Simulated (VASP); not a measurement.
# BeAl95N96 (a cell with a defect) in VASP: electric field gradients with PBE

Aim: the electric field gradients of BeAl95N96 (a cell with a defect) with PBE.

Everything below comes from runs of VASP 6.6.1. Logs are shortened: lines on timing, memory, paths and dates and some standing lists are left out, and cuts for length are marked.

### 1 The cell of the first run

The cell holds a defect, 192 atoms: a = 12.519 Å, b = 12.519 Å, c = 15.052 Å, α = 90.00°, β = 90.00°, γ = 120.00°.

### 2 Electric field gradients, PBE, collinear spin

Input file INCAR:

```
SYSTEM = BeAl95N96
  ALGO = Normal
  EDIFF = 1E-8
  ENCUT = 520
  GGA = PE
  ISIF = 2
  ISMEAR = -1
  ISPIN = 2
  LASPH = .TRUE.
  LCHARG = .FALSE.
  LEFG = .TRUE.
  LORBIT = 11
  LREAL = Auto
  LWAVE = .FALSE.
  MAGMOM = 0 0 0 0 0 0 0 0 0 0 0 0 0 0 0 0 0 0 0 0 0 0 0 0 0 0 0 0 0 0 0 0 0 0 0 0 0 0 0 0 0 0 0 0 0 0 0 0 0 0 0 0 0 0 0 0 0 0 0 0 0 0 0 0 0 0 0 0 0 0 0 0 0 0 0 0 0 0 0 0 0 0 0 0 0 0 0 0 0 0 0 0 0 0 0 0.01 0.01 0.01 0.01 0.01 0.01 0.01 0.01 0.01 0.01 0.01 0.01 0.01 0.01 0.01 0.03 0.01 0.01 0.01 0.01 0.01 0.01 0.01 0.01 0.01 0.01 0.01 0.01 0.01 0.01 0.01 0.01 0.01 0.01 0.01 0.01 0.02 0.01 0.01 0.06 0.01 0.01 0.01 0.01 0.01 0.01 0.01 0.01 0.01 0.01 0.01 0.03 0.01 0.01 0.01 0.01 0.02 0.06 0.01 0.01 0.02 0.01 0.05 0.46 0.01 0.01 0.02 0.01 0.01 0.06 0.01 0.01 0.01 0.01 0.01 0.01 0.01 0.01 0.01 0.01 0.01 0.01 0.01 0.01 0.01 0.01 0.02 0.06 0.01 0.01 0.01 0.01 0.01 0.01 0.01 0.01 0
  NBANDS = 490
  NCORE = 2
  NELECT = 766.0
  NELM = 150
  NUPDOWN = 2.0
  PREC = Accurate
  SIGMA = 0.01
```

Input file KPOINTS:

```
k-points
0
G
  1 1 1
  0 0 0
```

Input file POSCAR:

```
BeAl95N96
1.0
   12.5190278256      0.0000001155      0.0000000000
   -6.2595140128     10.8417960699      0.0000000000
    0.0000000000      0.0000000000     15.0522098894
Al N Be
95 96 1
Direct
    0.1665218687      0.0833563218      0.1666828915
    0.0831935492      0.1666735322      0.3330858667
    0.1666457738      0.0832477201      0.4997412891
    0.0833509019      0.1665289530      0.6665631486
    0.1666252160      0.0832560675      0.8331838479
    0.0832368175      0.1666444406      0.9998976400
[... 184 lines left out ...]
    0.8334281443      0.9167711377      0.7939671794
    0.6808442770      0.5690342568      0.5080173969
```

Potentials or basis: VASP PAW PBE potentials, release 64 (Al, N, Be).

On the command line:

```console
cat potpaw_PBE.64/Al/POTCAR potpaw_PBE.64/N/POTCAR potpaw_PBE.64/Be/POTCAR > POTCAR
mpirun -np 8 vasp_std > vasp.out
```

OUTCAR:

```text
SYSTEM = BeAl95N96
   EDIFF = 1E-8
   ENCUT = 520
   GGA = PE
   ISIF = 2
   ISMEAR = -1
   ISPIN = 2
   LASPH = .TRUE.
   LORBIT = 11
   LREAL = Auto
   NELECT = 766.0
   NELM = 150
   NUPDOWN = 2.0
   PREC = Accurate

 ion  position               nearest neighbor table
   1  0.167  0.083  0.167-  97 1.90 115 1.90 121 1.90  96 1.92   2 3.09   6 3.09  24 3.09  30 3.09
                            20 3.10  26 3.10  25 3.13  19 3.13   7 3.13  72 3.13  31 3.14  90 3.14
   2  0.083  0.167  0.333-  96 1.90 168 1.90 102 1.90  99 1.92   1 3.09   9 3.09  74 3.09   7 3.09
                            72 3.09   3 3.09  91 3.13  32 3.13   8 3.13  73 3.13  20 3.13  26 3.13
   3  0.167  0.083  0.500-  99 1.90 123 1.91 117 1.91  98 1.92  26 3.09  20 3.09  28 3.09  22 3.09
                             2 3.09   4 3.09   9 3.13  21 3.13  27 3.13  74 3.13  33 3.17  92 3.17
   4  0.083  0.167  0.667-  98 1.90 170 1.90 104 1.90 101 1.92  74 3.09   9 3.09   5 3.09  76 3.09
                            11 3.09   3 3.09  34 3.13  93 3.13  22 3.13  28 3.13  10 3.13  75 3.13
   5  0.167  0.083  0.833- 119 1.90 125 1.90 101 1.90 100 1.92   4 3.09  30 3.09  24 3.09   6 3.09
                            22 3.09  28 3.09  29 3.13  23 3.13  76 3.13  11 3.13  94 3.13  35 3.13
   6  0.083  0.167  1.000- 100 1.90 106 1.90 172 1.90  97 1.92   7 3.09  72 3.09  11 3.09  76 3.09
                             1 3.09   5 3.09  30 3.13  24 3.13  36 3.13  95 3.13  77 3.13  12 3.13
   7  0.167  0.333  0.166-  97 1.90 103 1.90 127 1.90 102 1.92   6 3.09  12 3.09  32 3.09   8 3.09
                             2 3.09  36 3.10  37 3.13   1 3.13  72 3.13  13 3.13  78 3.13  31 3.13
   8  0.083  0.417  0.333- 174 1.90 108 1.90 102 1.90 105 1.92  78 3.09  15 3.09  13 3.09   7 3.09
                            80 3.09   9 3.10  38 3.13  73 3.13  32 3.13   2 3.13  79 3.13  14 3.13
   9  0.166  0.333  0.500-  99 1.90 129 1.90 105 1.90 104 1.92   2 3.09   4 3.09  32 3.09  10 3.09
[... 234 lines left out ...]
 157  0.583  0.667  0.127-  37 1.90  66 1.90  61 1.90  65 1.92
 158  0.667  0.583  0.622- 192 1.74  58 1.90  87 1.90  63 1.90
 159  0.576  0.674  0.457-  68 1.89  39 1.89  62 1.91
 160  0.667  0.583  0.960-  65 1.90  60 1.90  89 1.90  64 1.92
 161  0.584  0.666  0.792-  64 1.90  41 1.90  70 1.90  63 1.93
 162  0.667  0.834  0.293-  67 1.90  62 1.90  91 1.90  66 1.92
 163  0.583  0.917  0.127-  66 1.90  43 1.90  49 1.90  71 1.92
 164  0.667  0.834  0.627-  93 1.90  69 1.90  68 1.90  63 1.90
 165  0.583  0.917  0.460-  45 1.90  51 1.91  68 1.91  67 1.92
[... 24 lines left out ...]
 190  0.917  0.833  0.960-  89 1.90  95 1.90  24 1.90  94 1.92
 191  0.833  0.917  0.794-  76 1.90  94 1.90  70 1.90  93 1.91
 192  0.681  0.569  0.508- 153 1.73 183 1.73 158 1.74  86 2.86  57 2.86

  LATTYP: Found a hexagonal cell.
 ALAT       =    12.5190278256
 C/A-ratio  =     1.2023465479

  Lattice vectors:

 A1 = (  12.5190278256,   0.0000001155,   0.0000000000)
 A2 = (  -6.2595140128,  10.8417960699,   0.0000000000)
 A3 = (   0.0000000000,   0.0000000000,  15.0522098894)

Analysis of symmetry for initial positions (statically):
=====================================================================
 Subroutine PRICEL returns:
 Original cell was already a primitive cell.

 Routine SETGRP: Setting up the symmetry group for a
 hexagonal supercell.

 Subroutine GETGRP returns: Found  1 space group operations
 (whereof  1 operations were pure point group operations)
 out of a pool of 24 trial point group operations.

The static configuration has the point symmetry C_1 .

Analysis of symmetry for dynamics (positions and initial velocities):
=====================================================================
 Subroutine PRICEL returns:
 Original cell was already a primitive cell.

 Routine SETGRP: Setting up the symmetry group for a
 hexagonal supercell.

 Subroutine GETGRP returns: Found  1 space group operations
 (whereof  1 operations were pure point group operations)
 out of a pool of 24 trial point group operations.

The dynamic configuration has the point symmetry C_1 .

Analysis of structural, dynamic, and magnetic symmetry:
=====================================================================
 Subroutine PRICEL returns:
 Original cell was already a primitive cell.

 Routine SETGRP: Setting up the symmetry group for a
 hexagonal supercell.

 Subroutine GETGRP returns: Found  1 space group operations
[... 138 lines left out ...]
 val. band max:        5.9184952059   @ k =   0.0000   0.0000   0.0000
 cond. band min:       5.9492774826   @ k =   0.0000   0.0000   0.0000
 fundamental gap:      0.0307822767
 Fermi energy:         6.2000920171

 spin component 1

 k-point     1 :       0.0000    0.0000    0.0000
  band No.  band energies     occupation
      1      -9.1456      1.00000
      2      -8.7459      1.00000
      3      -8.7418      1.00000
      4      -8.4482      1.00000
      5      -8.4321      1.00000
      6      -8.4226      1.00000
[... 387 lines left out ...]
    394      11.5849      0.00000
    395      11.6381      0.00000
 Fermi energy:         5.8445543733

 spin component 2

 k-point     1 :       0.0000    0.0000    0.0000
  band No.  band energies     occupation
      1      -9.1265      1.00000
      2      -8.7292      1.00000
      3      -8.7186      1.00000
      4      -8.4163      1.00000
      5      -8.4123      1.00000
      6      -8.4042      1.00000
[... 387 lines left out ...]
    394      11.5921      0.00000
    395      11.6397      0.00000
 [bands above 395 left out]

------------------------ aborting loop because EDIFF is reached ----------------------------------------

  FORCE on cell =-STRESS in cart. coord.  units (eV):
  Direction    XX          YY          ZZ          XY          YZ          ZX
  --------------------------------------------------------------------------------------
  -------------------------------------------------------------------------------------
  Total      -10.9847884    -10.7543241    -24.5010817      0.1983167     -0.6747182      1.1709146
  in kB       -8.6145019     -8.4337669    -19.2142631      0.1555241     -0.5291282      0.9182559
  external PRESSURE =     -12.0875106 kB  Pullay stress =       0.0000000 kB

 VOLUME and BASIS-vectors are now :
 -----------------------------------------------------------------------------
  energy-cutoff  :      520.00
  volume of cell :     2043.02
      direct lattice vectors                 reciprocal lattice vectors
    12.519027826  0.000000115  0.000000000     0.079878407  0.046117821  0.000000000
    -6.259514013 10.841796070  0.000000000    -0.000000001  0.092235640  0.000000000
     0.000000000  0.000000000 15.052209889     0.000000000  0.000000000  0.066435428

 POSITION                                       TOTAL-FORCE (eV/Angst)
 -----------------------------------------------------------------------------------
      1.56292      0.90373      2.50895        -0.000061      0.000301      0.009502
     -0.00179      1.80704      5.01368         0.002673     -0.000311     -0.003928
      1.56515      0.90255      7.52221         0.001415     -0.007967     -0.001943
      0.00108      1.80547     10.03325         0.001632      0.002512      0.004422
      1.56484      0.90265     12.54126        -0.000800      0.002954     -0.004395
     -0.00107      1.80673     15.05067         0.000079      0.000214      0.002462
[... 184 lines left out ...]
      4.69517      9.93945     11.95096         0.000859     -0.002795     -0.001523
      4.96163      6.16935      7.64678         0.014588     -0.005635      0.004851
 -----------------------------------------------------------------------------------
    total drift:                               -0.018118      0.007110      0.042444

  FREE ENERGIE OF THE ION-ELECTRON SYSTEM (eV)
  ---------------------------------------------------
  free  energy   TOTEN  =     -1430.6461459664 eV

  energy  without entropy=    -1430.6461394390  energy(sigma->0) =    -1430.64614270

 Electric field gradients (V/A^2)
---------------------------------------------------------------------
 ion       V_xx      V_yy      V_zz      V_xy      V_xz      V_yz
---------------------------------------------------------------------
   1      -3.111    -3.279     6.390    -0.141    -0.137     0.081
   2      -3.231    -3.055     6.286     0.141    -0.058     0.028
   3      -2.936    -2.785     5.721     0.057    -0.774     0.471
   4      -3.077    -2.940     6.017     0.093     0.044    -0.034
   5      -3.140    -3.167     6.307    -0.010     0.055    -0.028
   6      -3.132    -3.085     6.216     0.045     0.008    -0.006
[... 184 lines left out ...]
 191      -1.680    -1.563     3.243     0.021    -0.168    -0.007
 192       6.953    -2.852    -4.101    -8.488     5.798    -3.350
---------------------------------------------------------------------

 Electric field gradients after diagonalization (V/A^2)
 (convention: |V_zz| > |V_xx| > |V_yy|)
----------------------------------------------------------------------
 ion       V_xx      V_yy      V_zz     asymmetry (V_yy - V_xx)/ V_zz
----------------------------------------------------------------------
   1      -3.359    -3.034     6.393       0.051
   2      -3.310    -2.977     6.287       0.053
   3      -3.046    -2.769     5.814       0.048
   4      -3.125    -2.893     6.018       0.039
   5      -3.170    -3.137     6.307       0.005
   6      -3.159    -3.058     6.216       0.016
[... 184 lines left out ...]
 191      -1.689    -1.560     3.249       0.040
 192      -7.752    -6.539    14.291       0.085
----------------------------------------------------------------------

           NMR quadrupolar parameters

 Cq : quadrupolar parameter    Cq=e*Q*V_zz/h
 eta: asymmetry parameters     (V_yy - V_xx)/ V_zz
 Q  : nuclear electric quadrupole moment in mb (millibarn)
----------------------------------------------------------------------
 ion       Cq(MHz)       eta       Q (mb)
----------------------------------------------------------------------
   1       0.015       0.051       1.000
   2       0.015       0.053       1.000
   3       0.014       0.048       1.000
   4       0.015       0.039       1.000
   5       0.015       0.005       1.000
   6       0.015       0.016       1.000
[... 184 lines left out ...]
 191       0.008       0.040       1.000
 192       0.035       0.085       1.000
----------------------------------------------------------------------

 total charge

# of ion       s       p       d       tot
------------------------------------------
    1        0.364   0.430   0.000   0.794
    2        0.364   0.430   0.000   0.795
    3        0.363   0.427   0.000   0.790
    4        0.364   0.430   0.000   0.795
    5        0.364   0.430   0.000   0.794
    6        0.364   0.430   0.000   0.794
[... 184 lines left out ...]
  191        1.221   2.628   0.000   3.849
  192        0.406   0.676   0.000   1.083
--------------------------------------------------
tot        152.218 293.348   0.000 445.565

 magnetization (x)

# of ion       s       p       d       tot
------------------------------------------
    1       -0.000  -0.000   0.000  -0.000
    2       -0.000  -0.000   0.000  -0.000
    3       -0.000  -0.000   0.000  -0.000
    4       -0.000  -0.000   0.000  -0.000
    5       -0.000  -0.000   0.000  -0.000
    6       -0.000  -0.000   0.000  -0.000
[... 184 lines left out ...]
  191        0.000   0.008   0.000   0.008
  192       -0.001   0.000   0.000  -0.001
--------------------------------------------------
tot          0.013   1.401   0.000   1.414
```

Wall time 29 min (8 MPI ranks of Intel Xeon Platinum 8488C (Sapphire Rapids), shared host); peak memory 0.65 GiB.

Results:

```
Free energy                                           : -1430.6461 eV
Largest force                                         : 0.028 eV/Å
Net moment                                            : 2.00 μB per cell
Site moments                                          : Al -0.00, +0.00 (each value once); N +0.01, +0.02, +0.05, +0.40 (each value once); Be -0.00 μB
Largest electric field gradient by atom               : Al +6.4, +6.3, +5.8, +6.0, +6.2, +6.9, +4.7, +6.5, +5.9, +6.6, +5.5, +7.2, -8.4, +5.2, +6.8, +5.0, -3.7, +5.3, +9.0, +10.5, +7.1, +6.1, +8.9 (each value once); N +3.5, +3.6, +3.7, +3.3, +3.2, +3.4, +2.9, +3.9, -4.3, +4.0, -3.3, -3.2, +5.1, +3.8, +3.1, +2.5, +7.1, +3.0, +2.6, +5.0, -7.2, +5.2, -3.5, -9.4, +88.4, +4.1, +5.5, +4.3 (each value once); Be +14.3 V/Å²
Valence electrons inside the program's atomic spheres : Al 0.79, 0.80, 0.81 (each value once); N 3.84, 3.85, 3.81, 3.82, 3.73 (each value once); Be 1.08
```

Caveat: the k points lie up to 0.58 Å⁻¹ apart; the cell carries a net charge on a neutralising background, which shifts energy and pressure; the cell is charged against a uniform background, so pressure and absolute levels hang on convention; without QUAD_EFG the Cq values of the log hold for a quadrupole moment of 1 mb, not for the nuclei; the total moment is fixed, so each spin has its own Fermi level and the state may be an excited one.
